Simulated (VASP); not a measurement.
# As2Se (P4_2/mnm) in VASP: single point with PBE

Aim: the single point of As2Se with PBE.

Everything below comes from runs of VASP 6.6.1. Logs are shortened: lines on timing, memory, paths and dates and some standing lists are left out, and cuts for length are marked.

## Step 1: The cell of the first run

It takes space group P4_2/mnm (No. 136, tetragonal). Conventional cell: a = 6.371 Å, b = 6.371 Å, c = 4.574 Å, α = 90.00°, β = 90.00°, γ = 90.00°. As (site symmetry m2m) has 1 As at 2.45 Å and 3 Se at 2.59 to 3.28 Å within 3.3 Å. Se (site symmetry mmm) has 6 As at 2.59 to 3.28 Å within 3.4 Å.

The cell was generated, and may not be a known phase.

## Step 2: Single point, PBE

INCAR reads:

```
ALGO = Normal
EDIFF = 1E-6
ENCUT = 500
GGA = PE
GGA_COMPAT = False
ISIF = 2
ISMEAR = 0
LASPH = True
LCHARG = True
LELF = True
LREAL = False
LVHAR = True
LWAVE = False
NBANDS = 25
NELM = 120
PREC = Accurate
SIGMA = 0.2
```

KPOINTS reads:

```
k-points
0
Gamma
  3 3 4
```

POSCAR reads:

```
As2Se
1.0
    6.3708233051      0.0000000000      0.0000000000
    0.0000000000      6.3708233051      0.0000000000
    0.0000000000      0.0000000000      4.5742528173
As Se
4 2
Direct
    0.3640112053      0.3640112053      0.0000000000
    0.6359887947      0.6359887947      0.0000000000
    0.8640112053      0.1359887947      0.5000000000
    0.1359887947      0.8640112053      0.5000000000
    0.0000000000      0.0000000000      0.0000000000
    0.5000000000      0.5000000000      0.5000000000
```

Potentials or basis: VASP PAW PBE potentials, release 64 (As, Se).

Started as:

```bash
$ cat potpaw_PBE.64/As/POTCAR potpaw_PBE.64/Se/POTCAR > POTCAR
$ mpirun -np 1 vasp_std > vasp.out
```

OUTCAR:

```text
EDIFF = 1E-6
   ENCUT = 500
   GGA = PE
   ISIF = 2
   ISMEAR = 0
   LASPH = True
   LREAL = False
   NELM = 120
   PREC = Accurate

 ion  position               nearest neighbor table
   1  0.364  0.364  0.000-   2 2.45   6 2.59   6 2.59
   2  0.636  0.636  0.000-   1 2.45   6 2.59   6 2.59
   3  0.864  0.136  0.500-   4 2.45   5 2.59   5 2.59
   4  0.136  0.864  0.500-   3 2.45   5 2.59   5 2.59
   5  0.000  0.000  0.000-   3 2.59   4 2.59   3 2.59   4 2.59
   6  0.500  0.500  0.500-   1 2.59   2 2.59   1 2.59   2 2.59

  LATTYP: Found a simple tetragonal cell.
 ALAT       =     6.3708233051
 C/A-ratio  =     0.7180002644

  Lattice vectors:

 A1 = (   6.3708233051,   0.0000000000,   0.0000000000)
 A2 = (   0.0000000000,   6.3708233051,   0.0000000000)
 A3 = (   0.0000000000,   0.0000000000,   4.5742528173)

Analysis of symmetry for initial positions (statically):
=====================================================================
 Subroutine PRICEL returns:
 Original cell was already a primitive cell.

 Routine SETGRP: Setting up the symmetry group for a
 simple tetragonal supercell.

 Subroutine GETGRP returns: Found 16 space group operations
 (whereof  8 operations were pure point group operations)
 out of a pool of 16 trial point group operations.

The static configuration has the point symmetry D_2h.
 The point group associated with its full space group is D_4h.

Analysis of symmetry for dynamics (positions and initial velocities):
=====================================================================
 Subroutine PRICEL returns:
 Original cell was already a primitive cell.

 Routine SETGRP: Setting up the symmetry group for a
 simple tetragonal supercell.

 Subroutine GETGRP returns: Found 16 space group operations
 (whereof  8 operations were pure point group operations)
 out of a pool of 16 trial point group operations.

The dynamic configuration has the point symmetry D_2h.
 The point group associated with its full space group is D_4h.

 Subroutine INISYM returns: Found 16 space group operations
 (whereof  8 operations are pure point group operations),
 and found     1 'primitive' translations

----------------------------------------------------------------------------------------

                                     Primitive cell

  volume of cell :     185.6570

  direct lattice vectors                    reciprocal lattice vectors
     6.370823305  0.000000000  0.000000000     0.156965584  0.000000000  0.000000000
     0.000000000  6.370823305  0.000000000     0.000000000  0.156965584  0.000000000
     0.000000000  0.000000000  4.574252817     0.000000000  0.000000000  0.218614939

  length of vectors
     6.370823305  6.370823305  4.574252817     0.156965584  0.156965584  0.218614939

  position of ions in fractional coordinates (direct lattice)
     0.364011205  0.364011205  0.000000000
     0.635988795  0.635988795  0.000000000
     0.864011205  0.135988795  0.500000000
     0.135988795  0.864011205  0.500000000
     0.000000000  0.000000000  0.000000000
     0.500000000  0.500000000  0.500000000

  ion indices of the primitive-cell ions
   primitive index   ion index
                 1           1
                 2           2
                 3           3
                 4           4
                 5           5
                 6           6

----------------------------------------------------------------------------------------

 KPOINTS: k-points

Automatic generation of k-mesh.
 Grid dimensions read from file:
 generate k-points for:    3    3    4

 Generating k-lattice:

  Cartesian coordinates                     Fractional coordinates (reciprocal lattice)
     0.052321861  0.000000000  0.000000000     0.333333333  0.000000000  0.000000000
     0.000000000  0.052321861  0.000000000     0.000000000  0.333333333  0.000000000
     0.000000000  0.000000000  0.054653735     0.000000000  0.000000000  0.250000000

  Length of vectors
     0.052321861  0.052321861  0.054653735

  Shift w.r.t. Gamma in fractional coordinates (k-lattice)
     0.000000000  0.000000000  0.000000000

 Subroutine IBZKPT returns following result:
 ===========================================

 Found      9 irreducible k-points:

 Following reciprocal coordinates:
            Coordinates               Weight
  0.000000  0.000000  0.000000      1.000000
  0.333333  0.000000  0.000000      4.000000
  0.333333  0.333333  0.000000      4.000000
  0.000000  0.000000  0.250000      2.000000
  0.333333  0.000000  0.250000      8.000000
  0.333333  0.333333  0.250000      8.000000
  0.000000  0.000000  0.500000      1.000000
  0.333333  0.000000  0.500000      4.000000
  0.333333  0.333333  0.500000      4.000000
   k-points           NKPTS =      9   k-points in BZ     NKDIM =      9   number of bands    NBANDS=     25
   number of dos      NEDOS =    301   number of ions     NIONS =      6
   total plane-waves  NPLWV =  82944
   dimension x,y,z NGX =    48 NGY =   48 NGZ =   36
   dimension x,y,z NGXF=    96 NGYF=   96 NGZF=   72
   ions per type =               4   2
   NGX,Y,Z   is equivalent  to a cutoff of  12.53, 12.53, 13.08 a.u.
   NGXF,Y,Z  is equivalent  to a cutoff of  25.05, 25.05, 26.17 a.u.
 SYSTEM =  unknown system
   PREC   = accura    normal or accurate (medium, high low for compatibility)
   ISTART =      0    job   : 0-new  1-cont  2-samecut
   ICHARG =      2    charge: 1-file 2-atom 10-const
   ISPIN  =      1    spin polarized calculation?
   LNONCOLLINEAR =      F non collinear calculations
   LSORBIT =      F    spin-orbit coupling
   LASPH  =      T    aspherical Exc in radial PAW
   ENCUT  =  500.0 eV  36.75 Ry    6.06 a.u.  11.62 11.62  8.34*2*pi/ulx,y,z
   NELM   =    120;   NELMIN=  2; NELMDL= -5     # of ELM steps
   EDIFF  = 0.1E-05   stopping-criterion for ELM
   LREAL  =      F    real-space projection
   EDIFFG = 0.1E-04   stopping-criterion for IOM
   NSW    =      0    number of steps for IOM
   IBRION =     -1    ionic relax: 0-MD 1-quasi-New 2-CG
   NFREE  =      0    steps in history (QN), initial steepest desc. (CG)
   ISIF   =      2    stress and relaxation
   ISYM   =      2    0-nonsym 1-usesym 2-fastsym
   POTIM  = 0.5000    time-step for ionic-motion
   TEBEG  =    0.0;   TEEND  =   0.0 temperature during run
   PSTRESS=    0.0 pullay stress
   NELECT =      32.0000    total number of electrons
   NUPDOWN=      -1.0000    fix difference up-down
   EMIN   =  10.00;   EMAX   =-10.00  energy-range for DOS
   EFERMI =   0.00;   METHOD = LEGACY
   ISMEAR =     0;   SIGMA  =   0.20  broadening in eV -4-tet -1-fermi 0-gaus
   EFERMI_NEDOS =   21; number of points for ismear=-14 and -15
   IALGO  =     38    algorithm
   IMIX   =      4    mixing-type and parameters
     AMIX     =   0.40;   BMIX     =  1.00
     AMIX_MAG =   1.60;   BMIX_MAG =  1.00
  volume/ion in A,a.u.               =      30.94       208.81
  Fermi-wavevector in a.u.,A,eV,Ry     =   0.911076  1.721683 11.293634  0.830059
  Thomas-Fermi vector in A             =   2.035312
   LORBIT       =      0    0 simple, 1 ext, 2 COOP (PROOUT), +10 PAW based schemes
   GGA     = PE    functional components
   LHFCALC =     F    Hartree Fock is set to
   AEXX    =    0.0000 exact exchange contribution
   IVDW    =     0    specifies the selected vdW correction
   LEPSILON=     F    determine dielectric tensor
   LRPA    =     F    only Hartree local field effects (RPA)
 non-spin polarized calculation
 Gauss-broadening in eV      SIGMA  =   0.20
  energy-cutoff  :      500.00
  volume of cell :      185.66
 maximum number of plane-waves:      4757
 NGX is ok and might be reduce to    48

 number of electron      31.9999997 magnetization

 Free energy of the ion-electron system (eV)
  ---------------------------------------------------
  ext. energy  EPLUGINS =         0.00000000
  ---------------------------------------------------
  free energy    TOTEN  =       -21.92313698 eV

  energy without entropy =      -21.86105243  energy(sigma->0) =      -21.89209470

 E-fermi :   1.9667     XC(G=0):  -8.1863

 val. band max:        1.8762809474   @ k =   0.0000   0.0000   0.5000
 cond. band min:       2.1576825423   @ k =   0.3333   0.3333   0.2500
 fundamental gap:      0.2814015949
 Fermi energy:         1.9666531672

 k-point     1 :       0.0000    0.0000    0.0000
  band No.  band energies     occupation
      1     -12.9951      2.00000
      2     -12.5975      2.00000
      3      -7.6412      2.00000
      4      -7.4259      2.00000
      5      -7.4259      2.00000
      6      -7.2189      2.00000
[... 17 lines left out ...]
     24       6.7468      0.00000
     25       7.2501      0.00000

 k-point     2 :       0.3333    0.0000    0.0000
  band No.  band energies     occupation
      1     -12.9008      2.00000
      2     -12.7023      2.00000
      3      -7.5891      2.00000
      4      -7.4819      2.00000
      5      -7.3522      2.00000
      6      -7.2458      2.00000
[... 17 lines left out ...]
     24       6.3555      0.00000
     25       8.2554      0.00000

 k-point     3 :       0.3333    0.3333    0.0000
  band No.  band energies     occupation
      1     -12.8482      2.00000
      2     -12.7486      2.00000
      3      -7.5548      2.00000
      4      -7.4880      2.00000
      5      -7.4031      2.00000
      6      -7.3171      2.00000
[... 132 lines left out ...]
 k-point     8 :       0.3333    0.0000    0.5000
  band No.  band energies     occupation
      1     -11.5860      2.00000
      2     -11.5860      2.00000
      3     -10.5520      2.00000
      4     -10.5520      2.00000
      5      -6.9751      2.00000
      6      -6.9751      2.00000
[... 17 lines left out ...]
     24       6.2802      0.00000
     25       7.6916      0.00000

 k-point     9 :       0.3333    0.3333    0.5000
  band No.  band energies     occupation
      1     -11.5873      2.00000
      2     -11.5760      2.00000
      3     -10.5571      2.00000
      4     -10.5293      2.00000
      5      -7.0758      2.00000
      6      -7.0016      2.00000
[... 17 lines left out ...]
     24       6.5512      0.00000
     25       7.2385      0.00000

------------------------ aborting loop because EDIFF is reached ----------------------------------------

  FORCE on cell =-STRESS in cart. coord.  units (eV):
  Direction    XX          YY          ZZ          XY          YZ          ZX
  --------------------------------------------------------------------------------------
  -------------------------------------------------------------------------------------
  Total        0.3156765      0.3156765      0.4754310      0.0000000      0.0000000      0.0000000
  in kB        2.7242162      2.7242162      4.1028612      0.0000000      0.0000000      0.0000000
  external PRESSURE =       3.1837645 kB  Pullay stress =       0.0000000 kB

 VOLUME and BASIS-vectors are now :
 -----------------------------------------------------------------------------
  energy-cutoff  :      500.00
  volume of cell :      185.66
      direct lattice vectors                 reciprocal lattice vectors
     6.370823305  0.000000000  0.000000000     0.156965584  0.000000000  0.000000000
     0.000000000  6.370823305  0.000000000     0.000000000  0.156965584  0.000000000
     0.000000000  0.000000000  4.574252817     0.000000000  0.000000000  0.218614939

 POSITION                                       TOTAL-FORCE (eV/Angst)
 -----------------------------------------------------------------------------------
      2.31905      2.31905      0.00000        -0.069485     -0.069485      0.000000
      4.05177      4.05177      0.00000         0.069485      0.069485      0.000000
      5.50446      0.86636      2.28713        -0.069485      0.069485      0.000000
      0.86636      5.50446      2.28713         0.069485     -0.069485      0.000000
      0.00000      0.00000      0.00000         0.000000      0.000000      0.000000
      3.18541      3.18541      2.28713         0.000000      0.000000      0.000000
 -----------------------------------------------------------------------------------
    total drift:                               -0.000000     -0.000000     -0.000000

  FREE ENERGIE OF THE ION-ELECTRON SYSTEM (eV)
  ---------------------------------------------------
  free  energy   TOTEN  =       -21.9231369822 eV

  energy  without entropy=      -21.8610524276  energy(sigma->0) =      -21.89209470
```

Run time: 24 s. Hardware: 1 thread of Intel Xeon 8481C, shared host; peak memory 0.26 GiB.

Results:

```
Free energy            : -21.9231 eV
Pressure               : 0.3 GPa
Largest force          : 0.098 eV/Å
Band gap on the k mesh : zero (bands 16 and 17 overlap by 0.95 eV)
```

Forces on the atoms (eV/Å):
```
As  -0.069 -0.069  0.000
As   0.069  0.069  0.000
As  -0.069  0.069  0.000
As   0.069 -0.069  0.000
Se   0.000  0.000  0.000
Se   0.000  0.000  0.000
```

Stress tensor (GPa, compression positive):
```
0.27 0.00 0.00
0.00 0.27 0.00
0.00 0.00 0.41
```

The gap in the log of VASP goes by the Fermi energy; the results here count the filled bands.